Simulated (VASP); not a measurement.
# AlNi (Pm-3m) in VASP: single point with r2SCAN+D3(BJ)

Aim: the single point of AlNi with r2SCAN+D3(BJ).

Everything below comes from runs of VASP 6.6.1. Logs are shortened: lines on timing, memory, paths and dates and some standing lists are left out, and cuts for length are marked.

### 1 The cell of the first run

It takes space group Pm-3m (No. 221, cubic). The conventional cell has a = 2.881 Å, b = 2.881 Å, c = 2.881 Å, α = 90.00°, β = 90.00°, γ = 90.00°. Within 3.3 Å of Al (site symmetry m-3m) lie 8 Ni at 2.50 Å and 6 Al at 2.88 Å. Within 3.3 Å of Ni (site symmetry m-3m) lie 8 Al at 2.50 Å and 6 Ni at 2.88 Å.

### 2 Single point, r2SCAN+D3(BJ), collinear spin, ferromagnetic start

File POSCAR:

```
AlNi
1.0
    2.8810000000      0.0000000000      0.0000000000
    0.0000000000      2.8810000000      0.0000000000
    0.0000000000      0.0000000000      2.8810000000
Al Ni
1 1
Direct
    0.0000000000      0.0000000000      0.0000000000
    0.5000000000      0.5000000000      0.5000000000
```

File INCAR.step1:

```
PREC = Accurate ; ENCUT = 660
ISMEAR = -1 ; SIGMA = 0.1
LREAL = False ; LASPH = True
NELM = 200 ; ISPIN = 2
MAGMOM = 0 1.5 ; LMAXMIX = 4
NBANDS = 18 ; GGA = PE
ALGO = Normal ; EDIFF = 1E-5
LWAVE = True ; LCHARG = False
GGA_COMPAT = False
```

File INCAR.step2:

```
PREC = Accurate ; ENCUT = 660
EDIFF = 1E-6 ; ISMEAR = -1
SIGMA = 0.1 ; LREAL = False
LASPH = True ; NELM = 200
ALGO = Normal ; ISIF = 2
LWAVE = False ; LCHARG = False
ISPIN = 2 ; MAGMOM = 0 1.5
LORBIT = 11 ; LMAXMIX = 4
METAGGA = R2SCAN ; LMIXTAU = True
IVDW = 12 ; VDW_S6 = 1.0
VDW_S8 = 0.78981345 ; VDW_A1 = 0.49484001
VDW_A2 = 5.73083694 ; NBANDS = 18
ISTART = 1 ; GGA_COMPAT = False
```

File KPOINTS:

```
Automatic mesh
0
Gamma
  7 7 7
```

Potentials or basis: VASP PAW PBE potentials, release 64 (Al, Ni).

Started as:

```console
cat potpaw_PBE.64/Al/POTCAR potpaw_PBE.64/Ni/POTCAR > POTCAR
cp INCAR.step1 INCAR
mpirun -np 1 vasp_std > vasp.out
cp INCAR.step2 INCAR
mpirun -np 1 vasp_std > vasp.out
```

OUTCAR:

```text
PREC = Accurate
   ENCUT = 660
   EDIFF = 1E-6
   ISMEAR = -1
   LREAL = False
   LASPH = True
   NELM = 200
   ISIF = 2
   ISPIN = 2
   LORBIT = 11
   METAGGA = R2SCAN
   IVDW = 12
   ISTART = 1
 IVDW          = 12

 ion  position               nearest neighbor table
   1  0.000  0.000  0.000-   2 2.50   2 2.50   2 2.50   2 2.50   2 2.50   2 2.50   2 2.50   2 2.50

   2  0.500  0.500  0.500-   1 2.50   1 2.50   1 2.50   1 2.50   1 2.50   1 2.50   1 2.50   1 2.50

  LATTYP: Found a simple cubic cell.
 ALAT       =     2.8810000000

  Lattice vectors:

 A1 = (   2.8810000000,   0.0000000000,   0.0000000000)
 A2 = (   0.0000000000,   2.8810000000,   0.0000000000)
 A3 = (   0.0000000000,   0.0000000000,   2.8810000000)

Analysis of symmetry for initial positions (statically):
=====================================================================
 Subroutine PRICEL returns:
 Original cell was already a primitive cell.

 Routine SETGRP: Setting up the symmetry group for a
 simple cubic supercell.

 Subroutine GETGRP returns: Found 48 space group operations
 (whereof 48 operations were pure point group operations)
 out of a pool of 48 trial point group operations.

The static configuration has the point symmetry O_h .

Analysis of symmetry for dynamics (positions and initial velocities):
=====================================================================
 Subroutine PRICEL returns:
 Original cell was already a primitive cell.

 Routine SETGRP: Setting up the symmetry group for a
 simple cubic supercell.

 Subroutine GETGRP returns: Found 48 space group operations
 (whereof 48 operations were pure point group operations)
 out of a pool of 48 trial point group operations.

The dynamic configuration has the point symmetry O_h .

Analysis of structural, dynamic, and magnetic symmetry:
=====================================================================
 Subroutine PRICEL returns:
 Original cell was already a primitive cell.

 Routine SETGRP: Setting up the symmetry group for a
 simple cubic supercell.

 Subroutine GETGRP returns: Found 48 space group operations
 (whereof 48 operations were pure point group operations)
 out of a pool of 48 trial point group operations.

The overall configuration has the point symmetry O_h .

 Subroutine INISYM returns: Found 48 space group operations
 (whereof 48 operations are pure point group operations),
 and found     1 'primitive' translations
[... 112 lines left out ...]
  Fermi-wavevector in a.u.,A,eV,Ry     =   1.336122  2.524904 24.289410  1.785221
  Thomas-Fermi vector in A             =   2.464773
   LORBIT       =     11    0 simple, 1 ext, 2 COOP (PROOUT), +10 PAW based schemes
   METAGGA = R2SCAN    functional components
   LHFCALC =     F    Hartree Fock is set to
   AEXX    =    0.0000 exact exchange contribution
   IVDW    =    12    specifies the selected vdW correction
   LEPSILON=     F    determine dielectric tensor
   LRPA    =     F    only Hartree local field effects (RPA)
 spin polarized calculation
  energy-cutoff  :      660.00
  volume of cell :       23.91
 maximum number of plane-waves:       940
   NGX = 13   NGY = 13   NGZ = 13

 number of electron      13.0000015 magnetization      -0.0000002

 number of electron      13.0000015 magnetization       0.0000013

 Free energy of the ion-electron system (eV)
  ---------------------------------------------------
  ext. energy  EPLUGINS =         0.00000000
  ---------------------------------------------------
  free energy    TOTEN  =       -20.08886135 eV

  energy without entropy =      -20.06900151  energy(sigma->0) =      -20.07893143

 E-fermi :  10.0284     XC(G=0): -13.0122

 val. band max:       10.0126452430   @ k =   0.4286   0.2857   0.2857
 cond. band min:      10.1054838803   @ k =   0.4286   0.4286   0.4286
 fundamental gap:      0.0928386372
 Fermi energy:        10.0284214579

 spin component 1

 k-point     1 :       0.0000    0.0000    0.0000
  band No.  band energies     occupation
      1      -1.8270      1.00000
      2       6.5597      1.00000
      3       6.5597      1.00000
      4       8.3077      1.00000
      5       8.3077      1.00000
      6       8.3077      1.00000
[... 396 lines left out ...]
      4       8.6748      1.00000
      5       8.6748      1.00000
      6      10.1055      0.31634
[... 10 lines left out ...]
     17      41.3882      0.00000
     18      41.8563      0.00000
 Fermi energy:        10.0284214579

 spin component 2

 k-point     1 :       0.0000    0.0000    0.0000
  band No.  band energies     occupation
      1      -1.8270      1.00000
      2       6.5597      1.00000
      3       6.5597      1.00000
      4       8.3077      1.00000
      5       8.3077      1.00000
      6       8.3077      1.00000
[... 397 lines left out ...]
      5       8.6748      1.00000
      6      10.1055      0.31634
[... 10 lines left out ...]
     17      41.3882      0.00000
     18      41.8563      0.00000

------------------------ aborting loop because EDIFF is reached ----------------------------------------

 Edisp (eV)   -0.41664

 E8    (eV) :    -0.1443

  FORCE on cell =-STRESS in cart. coord.  units (eV):
  Direction    XX          YY          ZZ          XY          YZ          ZX
  --------------------------------------------------------------------------------------
  -------------------------------------------------------------------------------------
  Total      -0.92949    -0.92949    -0.92949     0.00000     0.00000    -0.00000
  in kB     -62.27667   -62.27667   -62.27667     0.00000     0.00000    -0.00000
  external pressure =      -62.28 kB  Pullay stress =        0.00 kB

 VOLUME and BASIS-vectors are now :
 -----------------------------------------------------------------------------
  energy-cutoff  :      660.00
  volume of cell :       23.91
      direct lattice vectors                 reciprocal lattice vectors
     2.881000000  0.000000000  0.000000000     0.347101701  0.000000000  0.000000000
     0.000000000  2.881000000  0.000000000     0.000000000  0.347101701  0.000000000
     0.000000000  0.000000000  2.881000000     0.000000000  0.000000000  0.347101701

 POSITION                                       TOTAL-FORCE (eV/Angst)
 -----------------------------------------------------------------------------------
      0.00000      0.00000      0.00000         0.000000      0.000000      0.000000
      1.44050      1.44050      1.44050         0.000000      0.000000      0.000000
 -----------------------------------------------------------------------------------
    total drift:                                0.000000      0.000000     -0.000000

  FREE ENERGIE OF THE ION-ELECTRON SYSTEM (eV)
  ---------------------------------------------------
  free  energy   TOTEN  =       -20.5055003211 eV

  energy  without entropy=      -20.4856404798  energy(sigma->0) =      -20.49557040

 total charge

# of ion       s       p       d       tot
------------------------------------------
    1        0.381   0.425   0.000   0.805
    2        0.486   0.538   8.490   9.514
--------------------------------------------------
tot          0.867   0.963   8.490  10.319

 magnetization (x)

# of ion       s       p       d       tot
------------------------------------------
    1       -0.000  -0.000   0.000  -0.000
    2        0.000   0.000   0.000   0.000
--------------------------------------------------
tot         -0.000  -0.000   0.000   0.000
```

Run time: 40 s. Hardware: 1 thread of Intel Xeon 8481C, shared host; peak memory 0.18 GiB.

Results:

| Item | Value |
| --- | --- |
| Free energy | -20.5055 eV |
| Pressure | -6.2 GPa |
| Net moment | 0.00 μB per cell |
| Valence electrons inside the program's atomic spheres | Al 0.81; Ni 9.51 |
| Dispersion energy per atom | -0.208 eV |

Levels at points of the mesh, in eV from the Fermi level:
Spin up:
```
           k point  band 2  band 3  band 4  band 5  band 6  band 7  band 8  band 9  band 10  band 11
(0.00, 0.00, 0.00)   -3.47   -3.47   -1.72   -1.72   -1.72    5.75    5.75    5.75     8.26     8.26
```
Spin down:
| k point | band 4 | band 5 | band 6 | band 7 | band 8 | band 9 |
| --- | --- | --- | --- | --- | --- | --- |
| (0.00, 0.00, 0.00) | -1.72 | -1.72 | -1.72 | 5.75 | 5.75 | 5.75 |

Caveat: three body term missing; the cell stands under tension; the moments typed at the start vanished in this run; the PAW data sets were made with another functional, which shifts forces and pressure a little.
